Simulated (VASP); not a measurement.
# Bi (P1) in VASP: a series of runs

The runs below take Bi through single point, with PBE.

Everything below comes from runs of VASP 6.6.1. Logs are shortened: lines on timing, memory, paths and dates and some standing lists are left out, and cuts for length are marked.

## (1) The cell of the first run

The typed cell holds 4 atoms: a = 9.458 Å, b = 4.729 Å, c = 4.729 Å, α = 57.30°, β = 57.30°, γ = 57.30°.

## (2) Single point, PBE

File INCAR:

```
SYSTEM = Bi
  PREC = Accurate
  ENCUT = 400
  EDIFF = 1E-6
  ISMEAR = -1
  SIGMA = 0.08
  LREAL = .FALSE.
  LASPH = .TRUE.
  NELM = 120
  ALGO = Normal
  ISIF = 2
  LWAVE = .FALSE.
  LCHARG = .TRUE.
  GGA = PE
  LELF = .TRUE.
  LVHAR = .TRUE.
  NBANDS = 38
  GGA_COMPAT = .FALSE.
```

File KPOINTS:

```
Automatic mesh
0
G
  3 5 5
  0 0 0
```

File POSCAR:

```
Bi
1.0
    4.5350000000      2.6182834708      7.8760000000
   -2.2675000000      1.3091417354      3.9380000000
    0.0000000000     -2.6182834708      3.9380000000
Bi
4
Direct
    0.1120653897      0.2240694785      0.2592380356
    0.6202659459      0.2112286944      0.2483028978
    0.3923787436      0.7879155908      0.7380262619
    0.8752898908      0.7767861764      0.7544329246
```

Potentials or basis: VASP PAW PBE potentials, release 64 (Bi_d).

Launch:

```sh
cat potpaw_PBE.64/Bi_d/POTCAR > POTCAR
mpirun -np 1 vasp_std > vasp.out
```

OUTCAR:

```text
SYSTEM = Bi
   PREC = Accurate
   ENCUT = 400
   EDIFF = 1E-6
   ISMEAR = -1
   LREAL = .FALSE.
   LASPH = .TRUE.
   NELM = 120
   ISIF = 2
   GGA = PE

 ion  position               nearest neighbor table
   1  0.112  0.224  0.259-   4 3.01   3 3.14   4 3.20   3 3.46   4 3.46   3 3.70
   2  0.620  0.211  0.248-   3 2.88   4 3.04   3 3.17   4 3.37   3 3.54   4 3.54
   3  0.392  0.788  0.738-   2 2.88   1 3.14   2 3.17   1 3.46   2 3.54   1 3.70
   4  0.875  0.777  0.754-   1 3.01   2 3.04   1 3.20   2 3.37   1 3.46   2 3.54

  LATTYP: Found a base centered monoclinic cell.
 ALAT       =     8.2998062829
 B/A-ratio  =     0.5463982948
 C/A-ratio  =     0.9463896077
 COS(beta)  =    -0.3154632026

  Lattice vectors:

 A1 = (  -2.2675000000,   1.3091417354,   3.9380000000)
 A2 = (   0.0000000000,  -2.6182834708,   3.9380000000)
 A3 = (   6.8025000000,   3.9274252062,   0.0000000000)

Analysis of symmetry for initial positions (statically):
=====================================================================
 Subroutine PRICEL returns:
 Original cell was already a primitive cell.

 Routine SETGRP: Setting up the symmetry group for a
 base centered monoclinic supercell.

 Subroutine GETGRP returns: Found  1 space group operations
 (whereof  1 operations were pure point group operations)
 out of a pool of  4 trial point group operations.

The static configuration has the point symmetry C_1 .

Analysis of symmetry for dynamics (positions and initial velocities):
=====================================================================
 Subroutine PRICEL returns:
 Original cell was already a primitive cell.

 Routine SETGRP: Setting up the symmetry group for a
 base centered monoclinic supercell.

 Subroutine GETGRP returns: Found  1 space group operations
 (whereof  1 operations were pure point group operations)
 out of a pool of  4 trial point group operations.

The dynamic configuration has the point symmetry C_1 .

 Subroutine INISYM returns: Found  1 space group operations
 (whereof  1 operations are pure point group operations),
 and found     1 'primitive' translations

----------------------------------------------------------------------------------------

                                     Primitive cell

  volume of cell :     140.2784

  direct lattice vectors                    reciprocal lattice vectors
     4.535000000  2.618283471  7.876000000     0.110253583  0.063654936  0.042322668
    -2.267500000  1.309141735  3.938000000    -0.220507166  0.127309872  0.084645336
     0.000000000 -2.618283471  3.938000000     0.000000000 -0.254619744  0.084645336

  length of vectors
     9.457960104  4.728980052  4.728980052     0.134160395  0.268320791  0.268320791

  position of ions in fractional coordinates (direct lattice)
     0.112065390  0.224069478  0.259238036
     0.620265946  0.211228694  0.248302898
     0.392378744  0.787915591  0.738026262
     0.875289891  0.776786176  0.754432925

  ion indices of the primitive-cell ions
   primitive index   ion index
                 1           1
                 2           2
                 3           3
                 4           4

----------------------------------------------------------------------------------------

 KPOINTS: Automatic mesh

Automatic generation of k-mesh.
 Grid dimensions read from file:
 generate k-points for:    3    5    5

 Generating k-lattice:

  Cartesian coordinates                     Fractional coordinates (reciprocal lattice)
     0.036751194  0.021218312  0.014107556     0.333333333 -0.000000000  0.000000000
    -0.044101433  0.025461974  0.016929067    -0.000000000  0.200000000  0.000000000
     0.000000000 -0.050923949  0.016929067     0.000000000  0.000000000  0.200000000

  Length of vectors
     0.044720132  0.053664158  0.053664158

  Shift w.r.t. Gamma in fractional coordinates (k-lattice)
     0.000000000  0.000000000  0.000000000

 Subroutine IBZKPT returns following result:
 ===========================================

 Found     38 irreducible k-points:

 Following reciprocal coordinates:
            Coordinates               Weight
  0.000000  0.000000  0.000000      1.000000
  0.333333  0.000000  0.000000      2.000000
 -0.000000  0.200000  0.000000      2.000000
  0.000000  0.000000 -0.200000      2.000000
  0.333333  0.200000  0.000000      2.000000
 -0.333333 -0.000000 -0.200000      2.000000
[... 16 lines left out ...]
  0.333333 -0.200000 -0.400000      2.000000
  0.000000 -0.400000  0.200000      2.000000
 [... further k-points ...]
   k-points           NKPTS =     38   k-points in BZ     NKDIM =     38   number of bands    NBANDS=     38
   number of dos      NEDOS =    301   number of ions     NIONS =      4
   total plane-waves  NPLWV =  65536
   dimension x,y,z NGX =    64 NGY =   32 NGZ =   32
   dimension x,y,z NGXF=   128 NGYF=   64 NGZF=   64
   ions per type =               4
   NGX,Y,Z   is equivalent  to a cutoff of  11.25, 11.25, 11.25 a.u.
   NGXF,Y,Z  is equivalent  to a cutoff of  22.50, 22.50, 22.50 a.u.
 SYSTEM =  Bi
   PREC   = accura    normal or accurate (medium, high low for compatibility)
   ISTART =      0    job   : 0-new  1-cont  2-samecut
   ICHARG =      2    charge: 1-file 2-atom 10-const
   ISPIN  =      1    spin polarized calculation?
   LNONCOLLINEAR =      F non collinear calculations
   LSORBIT =      F    spin-orbit coupling
   LASPH  =      T    aspherical Exc in radial PAW
   ENCUT  =  400.0 eV  29.40 Ry    5.42 a.u.  15.42  7.71  7.71*2*pi/ulx,y,z
   NELM   =    120;   NELMIN=  2; NELMDL= -5     # of ELM steps
   EDIFF  = 0.1E-05   stopping-criterion for ELM
   LREAL  =      F    real-space projection
   EDIFFG = 0.1E-04   stopping-criterion for IOM
   NSW    =      0    number of steps for IOM
   IBRION =     -1    ionic relax: 0-MD 1-quasi-New 2-CG
   NFREE  =      0    steps in history (QN), initial steepest desc. (CG)
   ISIF   =      2    stress and relaxation
   ISYM   =      2    0-nonsym 1-usesym 2-fastsym
   POTIM  = 0.5000    time-step for ionic-motion
   TEBEG  =    0.0;   TEEND  =   0.0 temperature during run
   PSTRESS=    0.0 pullay stress
   NELECT =      60.0000    total number of electrons
   NUPDOWN=      -1.0000    fix difference up-down
   EMIN   =  10.00;   EMAX   =-10.00  energy-range for DOS
   EFERMI =   0.00;   METHOD = LEGACY
   ISMEAR =    -1;   SIGMA  =   0.08  broadening in eV -4-tet -1-fermi 0-gaus
   EFERMI_NEDOS =   21; number of points for ismear=-14 and -15
   IALGO  =     38    algorithm
   IMIX   =      4    mixing-type and parameters
     AMIX     =   0.40;   BMIX     =  1.00
     AMIX_MAG =   1.60;   BMIX_MAG =  1.00
  volume/ion in A,a.u.               =      35.07       236.66
  Fermi-wavevector in a.u.,A,eV,Ry     =   1.233469  2.330919 20.700530  1.521446
  Thomas-Fermi vector in A             =   2.368198
   LORBIT       =      0    0 simple, 1 ext, 2 COOP (PROOUT), +10 PAW based schemes
   GGA     = PE    functional components
   LHFCALC =     F    Hartree Fock is set to
   AEXX    =    0.0000 exact exchange contribution
   IVDW    =     0    specifies the selected vdW correction
   LEPSILON=     F    determine dielectric tensor
   LRPA    =     F    only Hartree local field effects (RPA)
 non-spin polarized calculation
  energy-cutoff  :      400.00
  volume of cell :      140.28
 maximum number of plane-waves:      2560
 NGX is ok and might be reduce to    64

 number of electron      60.0000002 magnetization

 Free energy of the ion-electron system (eV)
  ---------------------------------------------------
  ext. energy  EPLUGINS =         0.00000000
  ---------------------------------------------------
  free energy    TOTEN  =       -15.39826855 eV

  energy without entropy =      -15.37834401  energy(sigma->0) =      -15.38830628

 E-fermi :   6.4443     XC(G=0):  -9.5440

 val. band max:        6.3750779926   @ k =   0.0000  -0.4000   0.4000
 cond. band min:       6.4612251214   @ k =  -0.3333  -0.2000  -0.4000
 fundamental gap:      0.0861471288
 Fermi energy:         6.4442935852

 k-point     1 :       0.0000    0.0000    0.0000
  band No.  band energies     occupation
      1     -16.6380      2.00000
      2     -16.5556      2.00000
      3     -16.4853      2.00000
      4     -16.4413      2.00000
      5     -16.4375      2.00000
      6     -16.4081      2.00000
[... 30 lines left out ...]
     37      11.9471      0.00000
     38      12.1117      0.00000

 k-point     2 :       0.3333    0.0000    0.0000
  band No.  band energies     occupation
      1     -16.6272      2.00000
      2     -16.5415      2.00000
      3     -16.5068      2.00000
      4     -16.4582      2.00000
      5     -16.4331      2.00000
      6     -16.4195      2.00000
[... 30 lines left out ...]
     37      11.3878      0.00000
     38      12.0252      0.00000

 k-point     3 :      -0.0000    0.2000    0.0000
  band No.  band energies     occupation
      1     -16.6159      2.00000
      2     -16.5312      2.00000
      3     -16.4824      2.00000
      4     -16.4444      2.00000
      5     -16.4275      2.00000
      6     -16.4186      2.00000
[... 30 lines left out ...]
     37      11.4373      0.00000
     38      11.8704      0.00000

 k-point     4 :       0.0000    0.0000   -0.2000
  band No.  band energies     occupation
      1     -16.6191      2.00000
      2     -16.5385      2.00000
      3     -16.5016      2.00000
      4     -16.4258      2.00000
      5     -16.4187      2.00000
      6     -16.3973      2.00000
[... 30 lines left out ...]
     37      11.4234      0.00000
     38      11.7652      0.00000
[... 703 lines left out ...]
      4     -16.4244      2.00000
      5     -16.4111      2.00000
      6     -16.4046      2.00000
[... 30 lines left out ...]
     37      11.1316      0.00000
     38      11.7377      0.00000

 k-point    23 :       0.3333   -0.2000   -0.4000
  band No.  band energies     occupation
      1     -16.6169      2.00000
      2     -16.5293      2.00000
      3     -16.4461      2.00000
      4     -16.4332      2.00000
      5     -16.4165      2.00000
      6     -16.3827      2.00000
[... 30 lines left out ...]
     37      11.2842      0.00000
     38      12.0624      0.00000

 k-point    24 :       0.0000   -0.4000    0.2000
  band No.  band energies     occupation
      1     -16.5798      2.00000
      2     -16.5125      2.00000
      3     -16.4661      2.00000
      4     -16.4118      2.00000
      5     -16.4076      2.00000
      6     -16.3955      2.00000
[... 30 lines left out ...]
     37      12.3169      0.00000
     38      12.9486      0.00000

 [... further k-points ...]

------------------------ aborting loop because EDIFF is reached ----------------------------------------

  FORCE on cell =-STRESS in cart. coord.  units (eV):
  Direction    XX          YY          ZZ          XY          YZ          ZX
  --------------------------------------------------------------------------------------
  -------------------------------------------------------------------------------------
  Total        1.0008111      3.4624135      2.0075395      0.2965563      1.7814562     -0.8816297
  in kB       11.4306728     39.5456391     22.9289284      3.3870907     20.3467393    -10.0694529
  external PRESSURE =      24.6350801 kB  Pullay stress =       0.0000000 kB

 VOLUME and BASIS-vectors are now :
 -----------------------------------------------------------------------------
  energy-cutoff  :      400.00
  volume of cell :      140.28
      direct lattice vectors                 reciprocal lattice vectors
     4.535000000  2.618283471  7.876000000     0.110253583  0.063654936  0.042322668
    -2.267500000  1.309141735  3.938000000    -0.220507166  0.127309872  0.084645336
     0.000000000 -2.618283471  3.938000000     0.000000000 -0.254619744  0.084645336

 POSITION                                       TOTAL-FORCE (eV/Angst)
 -----------------------------------------------------------------------------------
      0.00014     -0.09200      2.78589         0.088922      0.263899      0.009966
      2.33395      1.25043      6.69485        -0.260420      0.611429      0.608016
     -0.00716      0.12649      9.09953        -0.187008     -0.908048     -0.598755
      2.20808      1.33336     12.92372         0.358507      0.032721     -0.019226
 -----------------------------------------------------------------------------------
    total drift:                               -0.000010      0.000837      0.000348

  FREE ENERGIE OF THE ION-ELECTRON SYSTEM (eV)
  ---------------------------------------------------
  free  energy   TOTEN  =       -15.3982685485 eV

  energy  without entropy=      -15.3783440077  energy(sigma->0) =      -15.38830628
```

Run time: 3.6 min. Hardware: 1 thread of Intel Xeon 8259CL, shared host; peak memory 0.27 GiB.

What came out:

```
Free energy            : -15.3983 eV
Pressure               : 2.5 GPa
Largest force          : 1.104 eV/Å
Band gap on the k mesh : zero (bands 30 and 31 overlap by 0.26 eV)
```

Forces in eV/Å, atoms in the order of the input:
```
Bi   0.089  0.264  0.010
Bi  -0.260  0.611  0.608
Bi  -0.187 -0.908 -0.599
Bi   0.359  0.033 -0.019
```

Stress tensor (GPa, compression positive):
```
 1.14  0.34 -1.01
 0.34  3.95  2.03
-1.01  2.03  2.29
```

Caveat: spin-orbit coupling is left out, which moves the levels of the heavy elements; forces of over 1 eV/Å act on the atoms, so gaps and moduli don't describe the material at rest.

## (3) Single point, PBE

File INCAR:

```
PREC = Accurate
ENCUT = 400
EDIFF = 1E-6
ISMEAR = -1
SIGMA = 0.08
LREAL = False
LASPH = True
NELM = 120
ALGO = Normal
ISIF = 2
LWAVE = False
LCHARG = False
GGA = PE
NBANDS = 38
GGA_COMPAT = False
```

File KPOINTS:

```
Automatic mesh
0
Gamma
  3 5 5
```

File POSCAR:

```
Bi
1.0
    4.5350000000      2.6182834708      7.8760000000
   -2.2675000000      1.3091417354      3.9380000000
    0.0000000000     -2.6182834708      3.9380000000
Bi
4
Direct
    0.1120674511      0.2240749242      0.2592409101
    0.6202678077      0.2112346231      0.2483061963
    0.3923764660      0.7879101536      0.7380235573
    0.8752882453      0.7767802391      0.7544294562
```

Potentials or basis: VASP PAW PBE potentials, release 64 (Bi_d).

Launch:

```sh
cat potpaw_PBE.64/Bi_d/POTCAR > POTCAR
mpirun -np 1 vasp_std > vasp.out
```

Run time: 3.2 min. Hardware: 1 thread of Intel Xeon 8259CL, shared host; peak memory 0.27 GiB.

Results (log left out):

* Free energy: -15.3983 eV
* Pressure: 2.5 GPa
* Largest force: 1.103 eV/Å
* Band gap on the k mesh: zero (bands 30 and 31 overlap by 0.26 eV)

Forces in eV/Å, atoms in the order of the input:
```
Bi   0.089  0.264  0.010
Bi  -0.260  0.611  0.608
Bi  -0.187 -0.908 -0.598
Bi   0.358  0.033 -0.019
```

Stress tensor (GPa, compression positive):
```
 1.14  0.34 -1.01
 0.34  3.95  2.03
-1.01  2.03  2.29
```

Levels at points of the mesh, in eV from the Fermi level:
| k point | band 28 | band 29 | band 30 | band 31 | band 32 | band 33 |
| --- | --- | --- | --- | --- | --- | --- |
| (0.00, 0.00, 0.00) | -1.24 | -1.08 | -0.45 | -0.24 | 0.45 | 1.10 |

Caveat: spin-orbit coupling is left out, which moves the levels of the heavy elements; forces of over 1 eV/Å act on the atoms, so gaps and moduli don't describe the material at rest.

The gap in the log of VASP goes by the Fermi energy; the results here count the filled bands.